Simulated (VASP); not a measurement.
# CdAu (P-6m2) in VASP: notebook

CdAu is run at these levels: LDA; tasks: single point, relaxation of cell and atoms.

Everything below comes from runs of VASP 6.6.1. Logs are shortened: lines on timing, memory, paths and dates and some standing lists are left out, and cuts for length are marked.

### 1 The cell of the first run

Symmetry: P-6m2, No. 187, hexagonal system. The conventional cell has a = 2.989 Å, b = 2.989 Å, c = 4.558 Å, α = 90.00°, β = 90.00°, γ = 120.00°. Cd (site symmetry -6m2) has 6 Au at 2.86 Å and 6 Cd at 2.99 Å within 3.8 Å. Au (site symmetry -6m2) has 6 Cd at 2.86 Å and 6 Au at 2.99 Å within 3.8 Å.

### 2 Single point, LDA

Input file INCAR:

```
SYSTEM = CdAu
ALGO     = Normal         ! electronic algorithm
EDIFF    = 1E-6           ! SCF threshold, eV
ENCUT    = 520            ! plane-wave cutoff, eV
GGA      = CA             ! functional
ISIF     = 2              ! what is computed and relaxed
ISMEAR   = 1              ! smearing method
LASPH    = .TRUE.         ! aspherical terms in the spheres
LCHARG   = .TRUE.         ! write CHGCAR
LELF     = .TRUE.         ! ELF
LREAL    = .FALSE.        ! projectors in reciprocal space
LVHAR    = .TRUE.       
LWAVE    = .FALSE.        ! write WAVECAR
NBANDS   = 18             ! bands
NELM     = 60             ! most SCF steps
PREC     = Accurate       ! precision mode
SIGMA    = 0.1            ! smearing width, eV
```

Input file KPOINTS:

```
k-points
0
G
  16 16 10
  0 0 0
```

Input file POSCAR:

```
CdAu
1.0
    2.9888852771      0.0000000000      0.0000000000
   -1.4944426385      2.5884505790      0.0000000000
    0.0000000000      0.0000000000      4.5576368161
Cd Au
1 1
Direct
    0.0000000000      0.0000000000      0.0000000000
    0.3333333333      0.6666666667      0.5000000000
```

Potentials or basis: VASP PAW LDA potentials, release 64 (Cd, Au).

Launch:

```bash
cat potpaw_LDA.64/Cd/POTCAR potpaw_LDA.64/Au/POTCAR > POTCAR
mpirun -np 1 vasp_std > vasp.out
```

OUTCAR:

```text
SYSTEM = CdAu
   EDIFF = 1E-6
   ENCUT = 520
   GGA = CA
   ISIF = 2
   ISMEAR = 1
   LASPH = .TRUE.
   LREAL = .FALSE.
   NELM = 60
   PREC = Accurate

 ion  position               nearest neighbor table
   1  0.000  0.000  0.000-   2 2.86   2 2.86   2 2.86   2 2.86   2 2.86   2 2.86
   2  0.333  0.667  0.500-   1 2.86   1 2.86   1 2.86   1 2.86   1 2.86   1 2.86

  LATTYP: Found a hexagonal cell.
 ALAT       =     2.9888852771
 C/A-ratio  =     1.5248617439

  Lattice vectors:

 A1 = (   2.9888852771,   0.0000000000,   0.0000000000)
 A2 = (  -1.4944426385,   2.5884505790,   0.0000000000)
 A3 = (   0.0000000000,   0.0000000000,   4.5576368161)

Analysis of symmetry for initial positions (statically):
=====================================================================
 Subroutine PRICEL returns:
 Original cell was already a primitive cell.

 Routine SETGRP: Setting up the symmetry group for a
 hexagonal supercell.

 Subroutine GETGRP returns: Found 12 space group operations
 (whereof 12 operations were pure point group operations)
 out of a pool of 24 trial point group operations.

The static configuration has the point symmetry D_3h.

Analysis of symmetry for dynamics (positions and initial velocities):
=====================================================================
 Subroutine PRICEL returns:
 Original cell was already a primitive cell.

 Routine SETGRP: Setting up the symmetry group for a
 hexagonal supercell.

 Subroutine GETGRP returns: Found 12 space group operations
 (whereof 12 operations were pure point group operations)
 out of a pool of 24 trial point group operations.

The dynamic configuration has the point symmetry D_3h.

 Subroutine INISYM returns: Found 12 space group operations
 (whereof 12 operations are pure point group operations),
 and found     1 'primitive' translations

----------------------------------------------------------------------------------------

                                     Primitive cell

  volume of cell :      35.2605

  direct lattice vectors                    reciprocal lattice vectors
     2.988885277  0.000000000  0.000000000     0.334572895  0.193165751  0.000000000
    -1.494442639  2.588450579  0.000000000     0.000000000  0.386331502  0.000000000
     0.000000000  0.000000000  4.557636816     0.000000000  0.000000000  0.219411954

  length of vectors
     2.988885277  2.988885277  4.557636816     0.386331502  0.386331502  0.219411954

  position of ions in fractional coordinates (direct lattice)
     0.000000000  0.000000000  0.000000000
     0.333333333  0.666666667  0.500000000

  ion indices of the primitive-cell ions
   primitive index   ion index
                 1           1
                 2           2

----------------------------------------------------------------------------------------

 KPOINTS: k-points

Automatic generation of k-mesh.
 Grid dimensions read from file:
 generate k-points for:   16   16   10

 Generating k-lattice:

  Cartesian coordinates                     Fractional coordinates (reciprocal lattice)
     0.020910806  0.012072859  0.000000000     0.062500000  0.000000000  0.000000000
     0.000000000  0.024145719  0.000000000     0.000000000  0.062500000  0.000000000
     0.000000000  0.000000000  0.021941195     0.000000000  0.000000000  0.100000000

  Length of vectors
     0.024145719  0.024145719  0.021941195

  Shift w.r.t. Gamma in fractional coordinates (k-lattice)
     0.000000000  0.000000000  0.000000000

 Subroutine IBZKPT returns following result:
 ===========================================

 Found    180 irreducible k-points:

 Following reciprocal coordinates:
            Coordinates               Weight
  0.000000  0.000000  0.000000      1.000000
  0.062500  0.000000  0.000000      6.000000
  0.125000  0.000000  0.000000      6.000000
  0.187500 -0.000000  0.000000      6.000000
  0.250000  0.000000  0.000000      6.000000
  0.312500  0.000000  0.000000      6.000000
[... 16 lines left out ...]
  0.187500  0.187500  0.000000      6.000000
  0.250000  0.187500  0.000000     12.000000
 [... further k-points ...]
   k-points           NKPTS =    180   k-points in BZ     NKDIM =    180   number of bands    NBANDS=     18
   number of dos      NEDOS =    301   number of ions     NIONS =      2
   total plane-waves  NPLWV =  20736
   dimension x,y,z NGX =    24 NGY =   24 NGZ =   36
   dimension x,y,z NGXF=    48 NGYF=   48 NGZF=   72
   ions per type =               1   1
   NGX,Y,Z   is equivalent  to a cutoff of  13.35, 13.35, 13.13 a.u.
   NGXF,Y,Z  is equivalent  to a cutoff of  26.70, 26.70, 26.26 a.u.
 SYSTEM =  CdAu
   PREC   = accura    normal or accurate (medium, high low for compatibility)
   ISTART =      0    job   : 0-new  1-cont  2-samecut
   ICHARG =      2    charge: 1-file 2-atom 10-const
   ISPIN  =      1    spin polarized calculation?
   LNONCOLLINEAR =      F non collinear calculations
   LSORBIT =      F    spin-orbit coupling
   LASPH  =      T    aspherical Exc in radial PAW
   ENCUT  =  520.0 eV  38.22 Ry    6.18 a.u.   5.56  5.56  8.47*2*pi/ulx,y,z
   NELM   =     60;   NELMIN=  2; NELMDL= -5     # of ELM steps
   EDIFF  = 0.1E-05   stopping-criterion for ELM
   LREAL  =      F    real-space projection
   EDIFFG = 0.1E-04   stopping-criterion for IOM
   NSW    =      0    number of steps for IOM
   IBRION =     -1    ionic relax: 0-MD 1-quasi-New 2-CG
   NFREE  =      0    steps in history (QN), initial steepest desc. (CG)
   ISIF   =      2    stress and relaxation
   ISYM   =      2    0-nonsym 1-usesym 2-fastsym
   POTIM  = 0.5000    time-step for ionic-motion
   TEBEG  =    0.0;   TEEND  =   0.0 temperature during run
   PSTRESS=    0.0 pullay stress
   NELECT =      23.0000    total number of electrons
   NUPDOWN=      -1.0000    fix difference up-down
   EMIN   =  10.00;   EMAX   =-10.00  energy-range for DOS
   EFERMI =   0.00;   METHOD = LEGACY
   ISMEAR =     1;   SIGMA  =   0.10  broadening in eV -4-tet -1-fermi 0-gaus
   EFERMI_NEDOS =   21; number of points for ismear=-14 and -15
   IALGO  =     38    algorithm
   IMIX   =      4    mixing-type and parameters
     AMIX     =   0.40;   BMIX     =  1.00
     AMIX_MAG =   1.60;   BMIX_MAG =  1.00
  volume/ion in A,a.u.               =      17.63       118.97
  Fermi-wavevector in a.u.,A,eV,Ry     =   1.419780  2.682996 27.426301  2.015776
  Thomas-Fermi vector in A             =   2.540765
   LORBIT       =      0    0 simple, 1 ext, 2 COOP (PROOUT), +10 PAW based schemes
   GGA     = CA    functional components
   LHFCALC =     F    Hartree Fock is set to
   AEXX    =    0.0000 exact exchange contribution
   IVDW    =     0    specifies the selected vdW correction
   LEPSILON=     F    determine dielectric tensor
   LRPA    =     F    only Hartree local field effects (RPA)
 non-spin polarized calculation
 Methfessel and Paxton  Order N= 1 SIGMA  =   0.10
  energy-cutoff  :      520.00
  volume of cell :       35.26
 maximum number of plane-waves:      1000
 NGX is ok and might be reduce to    24

 number of electron      22.9999998 magnetization

 Free energy of the ion-electron system (eV)
  ---------------------------------------------------
  ext. energy  EPLUGINS =         0.00000000
  ---------------------------------------------------
  free energy    TOTEN  =        -6.19958535 eV

  energy without entropy =       -6.19924690  energy(sigma->0) =       -6.19947253

 E-fermi :   6.5123     XC(G=0): -12.6390

 val. band max:        6.5105800959   @ k =   0.3750   0.2500   0.0000
 cond. band min:       6.5128719817   @ k =   0.2500   0.2500   0.4000
 fundamental gap:      0.0022918858
 Fermi energy:         6.5123219939

 k-point     1 :       0.0000    0.0000    0.0000
  band No.  band energies     occupation
      1      -3.5295      2.00000
      2      -3.2689      2.00000
      3      -2.6609      2.00000
      4      -2.6609      2.00000
      5      -2.0838      2.00000
      6      -2.0838      2.00000
[... 10 lines left out ...]
     17      22.7844      0.00000
     18      23.7064      0.00000

 k-point     2 :       0.0625    0.0000    0.0000
  band No.  band energies     occupation
      1      -3.4275      2.00000
      2      -3.2333      2.00000
      3      -2.6785      2.00000
      4      -2.6245      2.00000
      5      -2.1219      2.00000
      6      -2.0949      2.00000
[... 10 lines left out ...]
     17      23.0651      0.00000
     18      23.7367      0.00000

 k-point     3 :       0.1250    0.0000    0.0000
  band No.  band energies     occupation
      1      -3.1658      2.00000
      2      -3.1316      2.00000
      3      -2.6890      2.00000
      4      -2.5195      2.00000
      5      -2.2291      2.00000
      6      -2.1263      2.00000
[... 10 lines left out ...]
     17      23.4304      0.00000
     18      23.4971      0.00000

 k-point     4 :       0.1875   -0.0000    0.0000
  band No.  band energies     occupation
      1      -3.0803      2.00000
      2      -2.9342      2.00000
      3      -2.4078      2.00000
      4      -2.3864      2.00000
      5      -2.3586      2.00000
      6      -2.1730      2.00000
[... 375 lines left out ...]
      4      -2.4304      2.00000
      5      -1.8474      2.00000
      6       0.5928      2.00000
[... 10 lines left out ...]
     17      16.2458      0.00000
     18      19.8375      0.00000

 k-point    23 :       0.1875    0.1875    0.0000
  band No.  band energies     occupation
      1      -2.9759      2.00000
      2      -2.7429      2.00000
      3      -2.7270      2.00000
      4      -2.3590      2.00000
      5      -2.2693      2.00000
      6      -0.5285      2.00000
[... 10 lines left out ...]
     17      19.6131      0.00000
     18      20.6370      0.00000

 k-point    24 :       0.2500    0.1875    0.0000
  band No.  band energies     occupation
      1      -3.0256      2.00000
      2      -2.8346      2.00000
      3      -2.6239      2.00000
      4      -2.4319      2.00000
      5      -2.1734      2.00000
      6       0.2907      2.00000
[... 10 lines left out ...]
     17      18.5997      0.00000
     18      19.7319      0.00000

 [... further k-points ...]
[... 5 lines left out ...]
  --------------------------------------------------------------------------------------
  -------------------------------------------------------------------------------------
  Total        0.1776486      0.1776486      0.3213025      0.0000000      0.0000000     -0.0000000
  in kB        8.0720442      8.0720442     14.5994303      0.0000000      0.0000000     -0.0000000
  external PRESSURE =      10.2478395 kB  Pullay stress =       0.0000000 kB

 VOLUME and BASIS-vectors are now :
 -----------------------------------------------------------------------------
  energy-cutoff  :      520.00
  volume of cell :       35.26
      direct lattice vectors                 reciprocal lattice vectors
     2.988885277  0.000000000  0.000000000     0.334572895  0.193165751  0.000000000
    -1.494442639  2.588450579  0.000000000     0.000000000  0.386331502  0.000000000
     0.000000000  0.000000000  4.557636816     0.000000000  0.000000000  0.219411954

 POSITION                                       TOTAL-FORCE (eV/Angst)
 -----------------------------------------------------------------------------------
      0.00000      0.00000      0.00000        -0.000000     -0.000000      0.000000
     -0.00000      1.72563      2.27882         0.000000      0.000000      0.000000
 -----------------------------------------------------------------------------------
    total drift:                                0.000000     -0.000000     -0.000000

  FREE ENERGIE OF THE ION-ELECTRON SYSTEM (eV)
  ---------------------------------------------------
  free  energy   TOTEN  =        -6.1995853478 eV

  energy  without entropy=       -6.1992468953  energy(sigma->0) =       -6.19947253
```

Wall time 53 s (1 thread of Oxide Virtual Turin-like, shared host); peak memory 0.21 GiB.

What came out:

- Free energy: -6.1996 eV
- Pressure: 1.0 GPa
- Band gap on the k mesh: zero (an odd number of electrons rules out a gap without spin polarisation)

Levels at points of the mesh, in eV from the Fermi level:
| k point | band 8 | band 9 | band 10 | band 11 | band 12 | band 13 | band 14 | band 15 | band 16 | band 17 |
| --- | --- | --- | --- | --- | --- | --- | --- | --- | --- | --- |
| (0.00, 0.00, 0.00) | -4.61 | -4.61 | -3.45 | -3.45 | -1.53 | 2.03 | 13.66 | 14.80 | 14.80 | 16.27 |
| (0.50, 0.00, 0.00) | -5.03 | -3.59 | -2.45 | -2.26 | -0.20 | 5.13 | 5.55 | 6.79 | 7.80 | 9.69 |
| (0.00, 0.00, 0.50) | -5.13 | -4.48 | -4.48 | -3.48 | -3.48 | 10.11 | 11.31 | 13.75 | 14.36 | 15.19 |
| (0.50, 0.00, 0.50) | -4.03 | -3.77 | -2.45 | -1.60 | -0.56 | 1.95 | 2.19 | 10.91 | 11.44 | 12.78 |

Caveat: spin-orbit coupling is left out, which moves the levels of the heavy elements.

### 3 Relaxation of cell and atoms, LDA

This run uses another cell than the first one, of 19.03 Å³/atom.

Input file INCAR:

```
SYSTEM = CdAu
  ALGO = Normal
  EDIFF = 1E-7
  EDIFFG = -0.02
  ENCUT = 600
  IBRION = 2
  ISIF = 3
  ISMEAR = 1
  LASPH = .True.
  LCHARG = .False.
  LREAL = .False.
  LWAVE = .False.
  NELM = 60
  NSW = 80
  PREC = Accurate
  SIGMA = 0.1
```

Input file KPOINTS:

```
k-points
0
Gamma
  16 16 10
  0 0 0
```

Input file POSCAR:

```
CdAu
1.0
    3.0903320800      0.0000000000      0.0000000000
   -1.5451660400      2.6763060800      0.0000000000
    0.0000000000      0.0000000000      4.6012820500
Cd Au
1 1
Direct
    0.0000000000      0.0000000000      0.0000000000
    0.3333333333      0.6666666667      0.5000000000
```

Potentials or basis: VASP PAW LDA potentials, release 64 (Cd, Au).

Launch:

```bash
cat potpaw_LDA.64/Cd/POTCAR potpaw_LDA.64/Au/POTCAR > POTCAR
mpirun -np 1 vasp_std > vasp.out
```

Wall time 20 min (1 thread of Oxide Virtual Turin-like, shared host); peak memory 0.26 GiB.

Results (log left out):

```
Free energy                           : -6.2015 eV
Relaxed volume                        : 17.75 Å³/atom
Relaxed cell                          : a = 2.989 Å, b = 2.989 Å, c = 4.586 Å, α = 90.00°, β = 90.00°, γ = 120.00°
Space group after relaxing (to 0.1 Å) : P-6m2 (No. 187)
Energy gained by relaxing             : 28.4 meV/atom
Ionic steps                           : 12
Pressure after relaxing               : 0.0 GPa
Band gap on the k mesh                : zero (an odd number of electrons rules out a gap without spin polarisation)
```

The path:
```csv
step,energy change (eV),largest force (eV/Å),pressure (GPa),volume (Å³)
1,0.0000,0.0000,-6.91,38.06
2,0.0018,0.0000,9.10,33.71
3,-0.0537,0.0000,-0.14,35.78
4,-0.0537,0.0000,0.03,35.73
5,-0.0546,0.0000,0.03,35.68
6,-0.0563,0.0000,0.08,35.54
7,-0.0540,0.0000,0.68,35.23
8,-0.0568,0.0000,0.17,35.45
9,-0.0568,0.0000,0.21,35.44
10,-0.0568,0.0000,0.19,35.44
11,-0.0566,0.0000,-0.53,35.63
12,-0.0568,0.0000,0.00,35.49
```

Final structure:
```xyz
2
Lattice="2.9895 0.0000 0.0000 -1.4947 2.5889 0.0000 0.0000 0.0000 4.5860" Properties=species:S:1:pos:R:3 pbc="T T T"
Cd    0.0000    0.0000    0.0000
Au    0.0000    1.7260    2.2930
```

Levels at points of the mesh, in eV from the Fermi level:
```csv
k point,band 9,band 10,band 11,band 12,band 13,band 14,band 15
"(0.00, 0.00, 0.00)",-4.58,-3.43,-3.43,-1.56,1.90,13.69,14.82
"(0.50, 0.00, 0.00)",-3.58,-2.44,-2.23,-0.20,5.06,5.49,6.68
"(0.00, 0.00, 0.50)",-4.46,-4.46,-3.46,-3.46,9.93,11.09,13.79
"(0.50, 0.00, 0.50)",-3.76,-2.43,-1.58,-0.54,1.94,2.14,10.88
```

Caveat: spin-orbit coupling is left out, which moves the levels of the heavy elements.

The gap in the log of VASP goes by the Fermi energy; the results here count the filled bands.